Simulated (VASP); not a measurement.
# MoS2 (P1) in VASP: further runs

The runs below take MoS2 through single point, with PBE+D3(BJ).

Everything below comes from runs of VASP 6.6.1. Logs are shortened: lines on timing, memory, paths and dates and some standing lists are left out, and cuts for length are marked.

### 1 The cell of the first run

The typed cell holds 6 atoms: a = 3.149 Å, b = 3.149 Å, c = 13.331 Å, α = 85.48°, β = 87.74°, γ = 60.00°.

### 2 Single point, PBE+D3(BJ) (the part above a cut slid along it)

INCAR reads:

```
PREC = Accurate
ENCUT = 520
EDIFF = 1E-7
ISMEAR = 0
SIGMA = 0.05
LREAL = F
LASPH = T
NELM = 100
ALGO = Normal
ISIF = 2
LWAVE = F
LCHARG = T
GGA = PE
IVDW = 12
LELF = T
LVHAR = T
NBANDS = 35
```

KPOINTS reads:

```
regular mesh
0
Gamma
  10 10 2
```

POSCAR reads:

```
MoS2
1.0
   -3.1494847632      0.0000000000      0.0000000000
   -1.5747423816     -2.7275338138      0.0000000000
   -0.5249141272     -0.9091779379     13.2900638030
Mo S
2 4
Direct
    0.0000000000     -0.0196500000      0.0589500000
    0.0000000000     -0.1863166667      0.5589500000
    0.3333333333      0.1077185641      0.6768443076
    0.3333333333      0.2743852308      0.1768443076
    0.3333333333      0.0196481025      0.9410556924
    0.3333333333      0.1863147692      0.4410556924
```

Potentials or basis: VASP PAW PBE potentials, release 64 (Mo_sv, S).

On the command line:

```bash
$ cat potpaw_PBE.64/Mo_sv/POTCAR potpaw_PBE.64/S/POTCAR > POTCAR
$ mpirun -np 1 vasp_std > vasp.out
```

OUTCAR:

```text
PREC = Accurate
   ENCUT = 520
   EDIFF = 1E-7
   ISMEAR = 0
   LREAL = F
   LASPH = T
   NELM = 100
   ISIF = 2
   GGA = PE
   IVDW = 12
 IVDW          = 12

 ion  position               nearest neighbor table
   1  0.000  0.980  0.059-   5 1.89   4 2.40   4 2.40   4 2.40   5 2.62
   2  0.000  0.814  0.559-   3 2.40   6 2.40   6 2.40   3 2.40   3 2.40   6 2.40
   3  0.333  0.108  0.677-   2 2.40   2 2.40   2 2.40
   4  0.333  0.274  0.177-   1 2.40   1 2.40   1 2.40
   5  0.333  0.020  0.941-   1 1.89   1 2.62
   6  0.333  0.186  0.441-   2 2.40   2 2.40   2 2.40

  LATTYP: Found a base centered monoclinic cell.
 ALAT       =     3.1494847632
 B/A-ratio  =     1.7320508076
 C/A-ratio  =     4.2329031920
 COS(beta)  =    -0.0787481589

  Lattice vectors:

 A1 = (   3.1494847632,   0.0000000000,   0.0000000000)
 A2 = (  -1.5747423816,   2.7275338138,   0.0000000000)
 A3 = (  -0.5249141272,  -0.9091779379,  13.2900638030)

Analysis of symmetry for initial positions (statically):
=====================================================================
 Subroutine PRICEL returns:
 Original cell was already a primitive cell.

 Routine SETGRP: Setting up the symmetry group for a
 base centered monoclinic supercell.

 Subroutine GETGRP returns: Found  1 space group operations
 (whereof  1 operations were pure point group operations)
 out of a pool of  4 trial point group operations.

The static configuration has the point symmetry C_1 .

Analysis of symmetry for dynamics (positions and initial velocities):
=====================================================================
 Subroutine PRICEL returns:
 Original cell was already a primitive cell.

 Routine SETGRP: Setting up the symmetry group for a
 base centered monoclinic supercell.

 Subroutine GETGRP returns: Found  1 space group operations
 (whereof  1 operations were pure point group operations)
 out of a pool of  4 trial point group operations.

The dynamic configuration has the point symmetry C_1 .

 Subroutine INISYM returns: Found  1 space group operations
 (whereof  1 operations are pure point group operations),
 and found     1 'primitive' translations

----------------------------------------------------------------------------------------

                                     Primitive cell
[... 98 lines left out ...]
   NELM   =    100;   NELMIN=  2; NELMDL= -5     # of ELM steps
   EDIFF  = 0.1E-06   stopping-criterion for ELM
   LREAL  =      F    real-space projection
   EDIFFG = 0.1E-05   stopping-criterion for IOM
   NSW    =      0    number of steps for IOM
   IBRION =     -1    ionic relax: 0-MD 1-quasi-New 2-CG
   NFREE  =      0    steps in history (QN), initial steepest desc. (CG)
   ISIF   =      2    stress and relaxation
   ISYM   =      2    0-nonsym 1-usesym 2-fastsym
   POTIM  = 0.5000    time-step for ionic-motion
   TEBEG  =    0.0;   TEEND  =   0.0 temperature during run
   PSTRESS=    0.0 pullay stress
   NELECT =      52.0000    total number of electrons
   NUPDOWN=      -1.0000    fix difference up-down
   EMIN   =  10.00;   EMAX   =-10.00  energy-range for DOS
   EFERMI =   0.00;   METHOD = LEGACY
   ISMEAR =     0;   SIGMA  =   0.05  broadening in eV -4-tet -1-fermi 0-gaus
   EFERMI_NEDOS =   21; number of points for ismear=-14 and -15
   IALGO  =     38    algorithm
   IMIX   =      4    mixing-type and parameters
     AMIX     =   0.40;   BMIX     =  1.00
     AMIX_MAG =   1.60;   BMIX_MAG =  1.00
  volume/ion in A,a.u.               =      19.03       128.41
  Fermi-wavevector in a.u.,A,eV,Ry     =   1.259593  2.380286 21.586670  1.586576
  Thomas-Fermi vector in A             =   2.393145
   LORBIT       =      0    0 simple, 1 ext, 2 COOP (PROOUT), +10 PAW based schemes
   GGA     = PE    functional components
   LHFCALC =     F    Hartree Fock is set to
   AEXX    =    0.0000 exact exchange contribution
   IVDW    =    12    specifies the selected vdW correction
   LEPSILON=     F    determine dielectric tensor
   LRPA    =     F    only Hartree local field effects (RPA)
 non-spin polarized calculation
 Gauss-broadening in eV      SIGMA  =   0.05
  energy-cutoff  :      520.00
  volume of cell :      114.17
 maximum number of plane-waves:      3094
   NGX = 11   NGY = 11   NGZ = 49

 number of electron      52.0000001 magnetization

 Free energy of the ion-electron system (eV)
  ---------------------------------------------------
  ext. energy  EPLUGINS =         0.00000000
  ---------------------------------------------------
  free energy    TOTEN  =       -40.00074687 eV

  energy without entropy =      -39.99986913  energy(sigma->0) =      -40.00030800

 E-fermi :   7.1881     XC(G=0): -10.2840

 val. band max:        7.1503547766   @ k =   0.0000   0.5000   0.0000
 cond. band min:       7.2146603866   @ k =   0.3000   0.1000   0.5000
 fundamental gap:      0.0643056101
 Fermi energy:         7.1881102209

 k-point     1 :       0.0000    0.0000    0.0000
  band No.  band energies     occupation
      1     -54.8239      2.00000
      2     -54.4216      2.00000
      3     -29.2098      2.00000
      4     -28.9908      2.00000
      5     -28.7438      2.00000
      6     -28.7422      2.00000
[... 901 lines left out ...]
     34      11.6708      0.00000
     35      12.7124      0.00000

 [... further k-points ...]

------------------------ aborting loop because EDIFF is reached ----------------------------------------

 Edisp (eV)   -2.39071

 E8    (eV) :    -0.9667

  FORCE on cell =-STRESS in cart. coord.  units (eV):
  Direction    XX          YY          ZZ          XY          YZ          ZX
  --------------------------------------------------------------------------------------
  -------------------------------------------------------------------------------------
  Total       7.89348     1.42111    16.08991    -1.65683     0.10160    12.17151
  in kB     110.77520    19.94344   225.80178   -23.25148     1.42579   170.81197
  external pressure =      118.84 kB  Pullay stress =        0.00 kB

 VOLUME and BASIS-vectors are now :
 -----------------------------------------------------------------------------
  energy-cutoff  :      520.00
  volume of cell :      114.17
      direct lattice vectors                 reciprocal lattice vectors
    -3.149484763  0.000000000  0.000000000    -0.317512252  0.183315784 -0.000000000
    -1.574742382 -2.727533814  0.000000000     0.000000000 -0.366631568 -0.025081395
    -0.524914127 -0.909177938 13.290063803     0.000000000  0.000000000  0.075244184

 POSITION                                       TOTAL-FORCE (eV/Angst)
 -----------------------------------------------------------------------------------
     -1.57474     -2.72753      0.78345         5.810226      0.487997     10.324344
     -1.57474     -2.72753      7.42848         0.003355      0.004840      0.003074
     -1.57474     -0.90918      8.99530         0.005020      0.002220      0.003640
     -1.57474     -0.90918      2.35027         0.990544     -0.206573      0.098755
     -1.57474     -0.90918     12.50669        -6.808360     -0.284984    -10.417270
     -1.57474     -0.90918      5.86166        -0.000786     -0.003500     -0.012544
 -----------------------------------------------------------------------------------
    total drift:                               -0.000061      0.000017      0.000434

  FREE ENERGIE OF THE ION-ELECTRON SYSTEM (eV)
  ---------------------------------------------------
  free  energy   TOTEN  =       -42.3914591203 eV

  energy  without entropy=      -42.3905813808  energy(sigma->0) =      -42.39102025
```

OSZICAR:

```text
N       E                     dE             d eps       ncg     rms          rms(c)
DAV:   1     0.441869058168E+03    0.44187E+03   -0.28823E+04  7992   0.140E+03
DAV:   2    -0.185143795368E+02   -0.46038E+03   -0.44388E+03  8702   0.365E+02
DAV:   3    -0.422666911586E+02   -0.23752E+02   -0.23242E+02  8863   0.746E+01
DAV:   4    -0.427844324090E+02   -0.51774E+00   -0.51624E+00  8575   0.112E+01
DAV:   5    -0.427953867839E+02   -0.10954E-01   -0.10952E-01  8625   0.164E+00    0.405E+01
DAV:   6    -0.407181396410E+02    0.20772E+01   -0.11425E+01  8026   0.207E+01    0.147E+01
DAV:   7    -0.405654938125E+02    0.15265E+00   -0.68990E+00  7737   0.153E+01    0.104E+01
DAV:   8    -0.399977402534E+02    0.56775E+00   -0.15744E+00  7781   0.780E+00    0.324E+00
DAV:   9    -0.400095006817E+02   -0.11760E-01   -0.14123E-01  8484   0.192E+00    0.161E+00
DAV:  10    -0.400019181667E+02    0.75825E-02   -0.29179E-02  7907   0.109E+00    0.690E-01
DAV:  11    -0.400011340220E+02    0.78414E-03   -0.13897E-02  7899   0.592E-01    0.239E-01
DAV:  12    -0.400007112354E+02    0.42279E-03   -0.14106E-03  7856   0.221E-01    0.127E-01
DAV:  13    -0.400007067028E+02    0.45326E-05   -0.28643E-04  7898   0.711E-02    0.608E-02
DAV:  14    -0.400007386740E+02   -0.31971E-04   -0.49310E-05  7960   0.328E-02    0.301E-02
DAV:  15    -0.400007451799E+02   -0.65059E-05   -0.10944E-05  8607   0.179E-02    0.971E-03
DAV:  16    -0.400007467804E+02   -0.16005E-05   -0.17904E-06  7400   0.620E-03    0.319E-03
DAV:  17    -0.400007469264E+02   -0.14600E-06   -0.61940E-07  7785   0.416E-03    0.229E-03
DAV:  18    -0.400007468737E+02    0.52645E-07   -0.42729E-08  4581   0.122E-03
   1 F= -.42391459E+02 E0= -.42391020E+02  d E =-.877739E-03
```

stdout:

```text
POSCAR found type information on POSCAR MoS
 POSCAR found :  2 types and       6 ions
 scaLAPACK will be used
 LDA part: xc-table for (Slater+PW92), standard interpolation
 POSCAR, INCAR and KPOINTS ok, starting setup
 FFT: planning ... GRIDC
 FFT: planning ... GRID_SOFT
 FFT: planning ... GRID
 WAVECAR not read
 entering main loop
```

Wall time 7.4 min (1 thread of Intel Xeon Platinum 8488C (Sapphire Rapids), shared host); peak memory 0.45 GiB.

Results:

* Free energy: -42.3915 eV
* Pressure: 11.9 GPa
* Largest force: 12.448 eV/Å
* Band gap on the k mesh: 0.06 eV (least direct gap 0.55 eV)
* Dispersion energy per atom: -0.398 eV

Forces in eV/Å, atoms in the order of the input:
```
Mo    5.810   0.488  10.324
Mo    0.003   0.005   0.003
S     0.005   0.002   0.004
S     0.991  -0.207   0.099
S    -6.808  -0.285 -10.417
S    -0.001  -0.004  -0.013
```

Caveat: the cell differs from its parent crystal (the part above a cut slid along it); the stress differs along the axes, from 2 to 23 GPa; forces of over 1 eV/Å act on the atoms, so gaps and moduli don't describe the material at rest.

### 3 Single point, PBE+D3(BJ) (the part above a cut slid along it)

INCAR reads:

```
ALGO = Normal
EDIFF = 1E-6
ENCUT = 520
GGA = PE
ISIF = 2
ISMEAR = 0
IVDW = 12
LASPH = True
LCHARG = False
LREAL = False
LWAVE = False
NBANDS = 35
NELM = 100
PREC = Accurate
SIGMA = 0.05
```

KPOINTS reads:

```
k-points
0
Gamma
  10 10 2
```

POSCAR reads:

```
MoS2
1.0
   -3.1494847632      0.0000000000      0.0000000000
   -1.5747423816     -2.7275338138      0.0000000000
   -0.2624570636     -0.4545889690     13.2900638030
Mo S
2 4
Direct
    0.0000000000     -0.0098250000      0.0589500000
    0.0000000000     -0.0931583333      0.5589500000
    0.3333333333      0.2205259487      0.6768443076
    0.3333333333      0.3038592821      0.1768443076
    0.3333333333      0.1764907179      0.9410556924
    0.3333333333      0.2598240513      0.4410556924
```

Potentials or basis: VASP PAW PBE potentials, release 64 (Mo_sv, S).

On the command line:

```bash
$ cat potpaw_PBE.64/Mo_sv/POTCAR potpaw_PBE.64/S/POTCAR > POTCAR
$ mpirun -np 1 vasp_std > vasp.out
```

It took 6.5 min on 1 thread of Intel Xeon Platinum 8488C (Sapphire Rapids), shared host; peak memory 0.46 GiB.

It converged, with:

- Free energy: -44.7049 eV
- Pressure: 3.7 GPa
- Largest force: 5.707 eV/Å
- Band gap on the k mesh: 0.62 eV (least direct gap 0.70 eV)
- Dispersion energy per atom: -0.398 eV

Forces in eV/Å, atoms in the order of the input:
```
Mo   3.394  3.418  2.989
Mo   0.003  0.006  0.003
S    0.001  0.001 -0.008
S    0.258 -0.295  0.079
S   -3.655 -3.128 -3.072
S   -0.001 -0.002  0.009
```

Stress tensor (GPa, compression positive):
```
 4.62  0.74  8.57
 0.74 -0.11  6.19
 8.57  6.19  6.68
```

Levels at points of the mesh, in eV from the valence-band top:
| k point | band 24 | band 25 | band 26 | band 27 | band 28 | band 29 |
| --- | --- | --- | --- | --- | --- | --- |
| (0.00, 0.00, 0.00) | -1.13 | -0.65 | -0.08 | 0.62 | 1.90 | 2.26 |
| (0.50, 0.00, 0.00) | -1.49 | -1.20 | 0.00 | 1.38 | 1.79 | 2.09 |
| (0.00, 0.50, 0.00) | -1.48 | -1.23 | -0.24 | 1.78 | 1.80 | 2.17 |
| (0.50, 0.50, 0.00) | -1.49 | -1.21 | -0.68 | 1.62 | 1.79 | 2.19 |
| (0.00, 0.00, 0.50) | -0.88 | -0.51 | -0.20 | 0.62 | 1.90 | 2.26 |
| (0.50, 0.00, 0.50) | -1.49 | -1.18 | 0.00 | 1.38 | 1.79 | 2.10 |
| (0.00, 0.50, 0.50) | -1.49 | -1.17 | -0.25 | 1.79 | 1.79 | 2.19 |
| (0.50, 0.50, 0.50) | -1.49 | -1.20 | -0.69 | 1.62 | 1.79 | 2.27 |

Caveat: the cell differs from its parent crystal (the part above a cut slid along it); the stress differs along the axes, from -0 to 7 GPa; forces of over 1 eV/Å act on the atoms, so gaps and moduli don't describe the material at rest. A k mesh can miss the band edges.
